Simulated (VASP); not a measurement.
# Sr5Ti5Pt8O15 (an interface model) in VASP: further runs, part 2 of 2

VASP 6.6.1.

## Step 3: Single point, PBE

This run uses another cell than the first one, of 13.82 Å³/atom.

INCAR reads:

```
PREC     = Accurate       # precision mode
ENCUT    = 520            # plane-wave cutoff, eV
EDIFF    = 1E-6           # SCF threshold, eV
ISMEAR   = 0              # smearing method
SIGMA    = 0.1            # smearing width, eV
LREAL    = Auto         
LASPH    = T              # aspherical terms in the spheres
NELM     = 80             # most SCF steps
ALGO     = Normal         # electronic algorithm
ISIF     = 2              # what is computed and relaxed
LWAVE    = F              # write WAVECAR
LCHARG   = F              # write CHGCAR
GGA      = PE             # functional
NBANDS   = 162            # bands
LUSENCCL = F
```

KPOINTS reads:

```
Automatic mesh
0
Gamma
  9 9 1
```

POSCAR reads:

```
Sr5Ti5Pt8O15
1.0
    3.9364226088      0.0000000000      0.0000000000
    0.0000000000      3.9364226088      0.0000000000
    0.0000000000      0.0000000000     29.4371737062
Ti O Sr Pt
5 15 5 8
Direct
    0.5000000000      0.5000000000      0.0169853263
    0.5000000000      0.5000000000      0.1507081710
    0.5000000000      0.5000000000      0.2844310157
    0.5000000000      0.5000000000      0.4181538605
    0.5000000000      0.5000000000      0.5518767052
    0.0000000000      0.5000000000      0.0169853263
    0.5000000000      0.0000000000      0.0169853263
    0.5000000000      0.5000000000      0.0838467486
    0.0000000000      0.5000000000      0.1507081710
    0.5000000000      0.0000000000      0.1507081710
    0.5000000000      0.5000000000      0.2175695934
    0.0000000000      0.5000000000      0.2844310157
    0.5000000000      0.0000000000      0.2844310157
    0.5000000000      0.5000000000      0.3512924381
    0.0000000000      0.5000000000      0.4181538605
    0.5000000000      0.0000000000      0.4181538605
    0.5000000000      0.5000000000      0.4850152828
    0.0000000000      0.5000000000      0.5518767052
    0.5000000000      0.0000000000      0.5518767052
    0.5000000000      0.5000000000      0.6187381276
    0.0000000000      0.0000000000      0.0838467486
    0.0000000000      0.0000000000      0.2175695934
    0.0000000000      0.0000000000      0.3512924381
    0.0000000000      0.0000000000      0.4850152828
    0.0000000000      0.0000000000      0.6187381276
    0.5000000000      0.5000000000      0.7338986397
    1.0000000000      1.0000000000      0.7338986397
    0.0000569179      0.5000000000      0.8021034661
    0.5000569179      1.0000000000      0.8021034661
   -0.4998861642      0.5000000000      0.8703082925
    0.0001138358      1.0000000000      0.8703082925
   -0.9998292463      0.5000000000      0.9385131189
   -0.4998292463      1.0000000000      0.9385131189
```

Potentials or basis: VASP PAW PBE potentials, release 64 (Ti_sv, O, Sr_sv, Pt).

On the command line:

```
cat potpaw_PBE.64/Ti_sv/POTCAR potpaw_PBE.64/O/POTCAR potpaw_PBE.64/Sr_sv/POTCAR potpaw_PBE.64/Pt/POTCAR > POTCAR
mpirun -np 1 vasp_std > vasp.out
```

OUTCAR:

```text
PREC = Accurate
   ENCUT = 520
   EDIFF = 1E-6
   ISMEAR = 0
   LREAL = Auto
   LASPH = T
   NELM = 80
   ISIF = 2
   GGA = PE

 ion  position               nearest neighbor table
   1  0.500  0.500  0.017-   8 1.97   7 1.97   6 1.97   7 1.97   6 1.97  32 3.03  33 3.03  33 3.03
                            32 3.04  21 3.41  21 3.41  21 3.41  21 3.41
   2  0.500  0.500  0.151-   9 1.97  10 1.97  10 1.97   9 1.97   8 1.97  11 1.97  21 3.41  21 3.41
                            21 3.41  21 3.41  22 3.41  22 3.41  22 3.41  22 3.41
   3  0.500  0.500  0.284-  11 1.97  12 1.97  13 1.97  13 1.97  12 1.97  14 1.97  22 3.41  22 3.41
                            22 3.41  22 3.41  23 3.41  23 3.41  23 3.41  23 3.41
   4  0.500  0.500  0.418-  17 1.97  16 1.97  15 1.97  16 1.97  15 1.97  14 1.97  24 3.41  24 3.41
                            24 3.41  24 3.41  23 3.41  23 3.41  23 3.41  23 3.41
   5  0.500  0.500  0.552-  18 1.97  19 1.97  19 1.97  18 1.97  20 1.97  17 1.97  25 3.41  25 3.41
                            25 3.41  25 3.41  24 3.41  24 3.41  24 3.41  24 3.41
   6  0.000  0.500  0.017-   1 1.97   1 1.97  32 2.31  21 2.78  21 2.78
   7  0.500  0.000  0.017-   1 1.97   1 1.97  33 2.31  21 2.78  21 2.78
   8  0.500  0.500  0.084-   1 1.97   2 1.97  21 2.78  21 2.78  21 2.78  21 2.78
   9  0.000  0.500  0.151-   2 1.97   2 1.97  21 2.78  21 2.78  22 2.78  22 2.78
  10  0.500  0.000  0.151-   2 1.97   2 1.97  21 2.78  21 2.78  22 2.78  22 2.78
  11  0.500  0.500  0.218-   3 1.97   2 1.97  22 2.78  22 2.78  22 2.78  22 2.78
  12  0.000  0.500  0.284-   3 1.97   3 1.97  22 2.78  22 2.78  23 2.78  23 2.78
  13  0.500  0.000  0.284-   3 1.97   3 1.97  22 2.78  22 2.78  23 2.78  23 2.78
  14  0.500  0.500  0.351-   4 1.97   3 1.97  23 2.78  23 2.78  23 2.78  23 2.78
[... 18 lines left out ...]
  27  0.000  0.000  0.734-  26 2.78  26 2.78  26 2.78  26 2.78  29 2.81  28 2.81  28 2.81  29 2.81
                            25 3.39
  28  0.000  0.500  0.802-  29 2.78  29 2.78  29 2.78  29 2.78  30 2.81  26 2.81  27 2.81  31 2.81
                            31 2.81  27 2.81  26 2.81  30 2.81
  29  0.500  0.000  0.802-  28 2.78  28 2.78  28 2.78  28 2.78  31 2.81  27 2.81  30 2.81  30 2.81
                            26 2.81  26 2.81  27 2.81  31 2.81
  30  0.500  0.500  0.870-  31 2.78  31 2.78  31 2.78  31 2.78  28 2.81  32 2.81  29 2.81  33 2.81
                            33 2.81  29 2.81  32 2.81  28 2.81
  31  0.000  0.000  0.870-  30 2.78  30 2.78  30 2.78  30 2.78  29 2.81  33 2.81  32 2.81  32 2.81
                            28 2.81  28 2.81  33 2.81  29 2.81
  32  0.000  0.500  0.939-   6 2.31  33 2.78  33 2.78  33 2.78  33 2.78  30 2.81  31 2.81  31 2.81
                            30 2.81   1 3.03   1 3.04
  33  0.500  0.000  0.939-   7 2.31  32 2.78  32 2.78  32 2.78  32 2.78  31 2.81  30 2.81  30 2.81
                            31 2.81   1 3.03   1 3.03

  LATTYP: Found a simple tetragonal cell.
 ALAT       =     3.9364226088
 C/A-ratio  =     7.4781538040

  Lattice vectors:

 A1 = (   3.9364226088,   0.0000000000,   0.0000000000)
 A2 = (   0.0000000000,   3.9364226088,   0.0000000000)
 A3 = (   0.0000000000,   0.0000000000,  29.4371737062)

Analysis of symmetry for initial positions (statically):
=====================================================================
 Subroutine PRICEL returns:
 Original cell was already a primitive cell.

 Routine SETGRP: Setting up the symmetry group for a
 simple tetragonal supercell.

 Subroutine GETGRP returns: Found  2 space group operations
 (whereof  2 operations were pure point group operations)
 out of a pool of 16 trial point group operations.

The static configuration has the point symmetry C_1h.

Analysis of symmetry for dynamics (positions and initial velocities):
=====================================================================
 Subroutine PRICEL returns:
[... 159 lines left out ...]
   NGXF,Y,Z  is equivalent  to a cutoff of  25.34, 25.34, 25.30 a.u.
 SYSTEM =  unknown system
   PREC   = accura    normal or accurate (medium, high low for compatibility)
   ISTART =      0    job   : 0-new  1-cont  2-samecut
   ICHARG =      2    charge: 1-file 2-atom 10-const
   ISPIN  =      1    spin polarized calculation?
   LNONCOLLINEAR =      F non collinear calculations
   LSORBIT =      F    spin-orbit coupling
   LASPH  =      T    aspherical Exc in radial PAW
   ENCUT  =  520.0 eV  38.22 Ry    6.18 a.u.   7.32  7.32 54.73*2*pi/ulx,y,z
   NELM   =     80;   NELMIN=  2; NELMDL= -5     # of ELM steps
   EDIFF  = 0.1E-05   stopping-criterion for ELM
   LREAL  =      T    real-space projection
   EDIFFG = 0.1E-04   stopping-criterion for IOM
   NSW    =      0    number of steps for IOM
   IBRION =     -1    ionic relax: 0-MD 1-quasi-New 2-CG
   NFREE  =      0    steps in history (QN), initial steepest desc. (CG)
   ISIF   =      2    stress and relaxation
   ISYM   =      2    0-nonsym 1-usesym 2-fastsym
   POTIM  = 0.5000    time-step for ionic-motion
   TEBEG  =    0.0;   TEEND  =   0.0 temperature during run
   PSTRESS=    0.0 pullay stress
   NELECT =     280.0000    total number of electrons
   NUPDOWN=      -1.0000    fix difference up-down
   EMIN   =  10.00;   EMAX   =-10.00  energy-range for DOS
   EFERMI =   0.00;   METHOD = LEGACY
   ISMEAR =     0;   SIGMA  =   0.10  broadening in eV -4-tet -1-fermi 0-gaus
   EFERMI_NEDOS =   21; number of points for ismear=-14 and -15
   IALGO  =     38    algorithm
   IMIX   =      4    mixing-type and parameters
     AMIX     =   0.40;   BMIX     =  1.00
     AMIX_MAG =   1.60;   BMIX_MAG =  1.00
  volume/ion in A,a.u.               =      13.82        93.28
  Fermi-wavevector in a.u.,A,eV,Ry     =   1.391322  2.629217 26.337845  1.935777
  Thomas-Fermi vector in A             =   2.515172
   LORBIT       =      0    0 simple, 1 ext, 2 COOP (PROOUT), +10 PAW based schemes
   GGA     = PE    functional components
   LHFCALC =     F    Hartree Fock is set to
   AEXX    =    0.0000 exact exchange contribution
   IVDW    =     0    specifies the selected vdW correction
   LEPSILON=     F    determine dielectric tensor
   LRPA    =     F    only Hartree local field effects (RPA)
 non-spin polarized calculation
 Gauss-broadening in eV      SIGMA  =   0.10
  energy-cutoff  :      520.00
  volume of cell :      456.14
 maximum number of plane-waves:     12381
 NGX is ok and might be reduce to    30

 number of electron     279.9999999 magnetization

 Free energy of the ion-electron system (eV)
  ---------------------------------------------------
  ext. energy  EPLUGINS =         0.00000000
  ---------------------------------------------------
  free energy    TOTEN  =      -245.01752547 eV

  energy without entropy =     -244.92292068  energy(sigma->0) =     -244.97022308

 E-fermi :   5.7807     XC(G=0): -11.3860

 val. band max:        5.7751917862   @ k =   0.1111   0.0000   0.0000
 cond. band min:       5.7884976031   @ k =   0.4444   0.0000   0.0000
 fundamental gap:      0.0133058169
 Fermi energy:         5.7807373768

 k-point     1 :       0.0000    0.0000    0.0000
  band No.  band energies     occupation
      1     -52.4174      2.00000
      2     -52.2010      2.00000
      3     -51.6742      2.00000
      4     -51.1535      2.00000
      5     -50.5604      2.00000
      6     -28.7662      2.00000
[... 3709 lines left out ...]
    151       8.2461      0.00000
    152       8.3443      0.00000

 [... further k-points ...]

 [bands above 152 left out]

------------------------ aborting loop because EDIFF is reached ----------------------------------------

  FORCE on cell =-STRESS in cart. coord.  units (eV):
  Direction    XX          YY          ZZ          XY          YZ          ZX
  --------------------------------------------------------------------------------------
  -------------------------------------------------------------------------------------
  Total       -6.0485560     -6.0438153     -5.5830005      0.0000000      0.0000000      0.0005535
  in kB      -21.2452940    -21.2286423    -19.6100503      0.0000000      0.0000000      0.0019441
  external PRESSURE =     -20.6946622 kB  Pullay stress =       0.0000000 kB

 VOLUME and BASIS-vectors are now :
 -----------------------------------------------------------------------------
  energy-cutoff  :      520.00
  volume of cell :      456.14
      direct lattice vectors                 reciprocal lattice vectors
     3.936422609  0.000000000  0.000000000     0.254037765  0.000000000  0.000000000
     0.000000000  3.936422609  0.000000000     0.000000000  0.254037765  0.000000000
     0.000000000  0.000000000 29.437173706     0.000000000  0.000000000  0.033970653

 POSITION                                       TOTAL-FORCE (eV/Angst)
 -----------------------------------------------------------------------------------
      1.96821      1.96821      0.50000         0.000542      0.000000     -0.086949
      1.96821      1.96821      4.43642        -0.000076      0.000000      1.066568
      1.96821      1.96821      8.37285        -0.000086      0.000000      0.988443
      1.96821      1.96821     12.30927        -0.000089      0.000000      0.960965
      1.96821      1.96821     16.24569        -0.000093      0.000000      1.703539
      0.00000      1.96821      0.50000        -0.000291      0.000000     -0.080689
[... 25 lines left out ...]
      0.00067      1.96821     27.62717         0.000751      0.000000      0.645318
      1.96888      0.00000     27.62717         0.000733      0.000000      0.645261
 -----------------------------------------------------------------------------------
    total drift:                                0.002888      0.000000      0.116650

  FREE ENERGIE OF THE ION-ELECTRON SYSTEM (eV)
  ---------------------------------------------------
  free  energy   TOTEN  =      -245.0175254745 eV

  energy  without entropy=     -244.9229206762  energy(sigma->0) =     -244.97022308
```

Run time: 8.8 min. Hardware: 1 × NVIDIA H100 80GB with 1 thread of Intel Xeon 8481C, shared host; peak memory 2.1 GiB.

What came out:

```
Free energy            : -245.0175 eV
Pressure               : -2.1 GPa
Largest force          : 1.704 eV/Å
Band gap on the k mesh : zero (bands 140 and 141 overlap by 0.50 eV)
```

Forces on the atoms (eV/Å):
```
Ti   0.001  0.000 -0.087
Ti   0.000  0.000  1.067
Ti   0.000  0.000  0.988
Ti   0.000  0.000  0.961
Ti   0.000  0.000  1.704
O    0.000  0.000 -0.081
O    0.000  0.000 -0.081
O    0.000  0.000 -1.068
O    0.000  0.000 -0.272
O    0.000  0.000 -0.272
O    0.000  0.000 -0.815
O    0.000  0.000 -0.266
O    0.000  0.000 -0.266
O    0.000  0.000 -0.780
O    0.000  0.000 -0.262
O    0.000  0.000 -0.262
O    0.000  0.000 -0.889
O    0.000  0.000 -0.263
O    0.000  0.000 -0.263
O    0.000  0.000 -0.054
Sr   0.000  0.000 -0.015
Sr   0.000  0.000  0.333
Sr   0.000  0.000  0.329
Sr   0.000  0.000  0.268
Sr   0.000  0.000 -0.434
Pt   0.000  0.000 -0.114
Pt   0.000  0.000  0.480
Pt   0.000  0.000 -0.196
Pt   0.000  0.000 -0.196
Pt   0.000  0.000 -0.207
Pt   0.000  0.000 -0.276
Pt   0.001  0.000  0.645
Pt   0.001  0.000  0.645
```

Levels at points of the mesh, in eV from the Fermi level:
```tsv
k point	band 138	band 139	band 140	band 141	band 142	band 143
(0.00, 0.00, 0.00)	0.14	0.14	0.35	0.48	0.57	0.58
```

Caveat: spin-orbit coupling is left out, which moves the levels of the heavy elements; semilocal functionals often make such compounds metallic where correlation or magnetic order opens a gap, which also shifts bond lengths.

The gap in the log of VASP goes by the Fermi energy; the results here count the filled bands.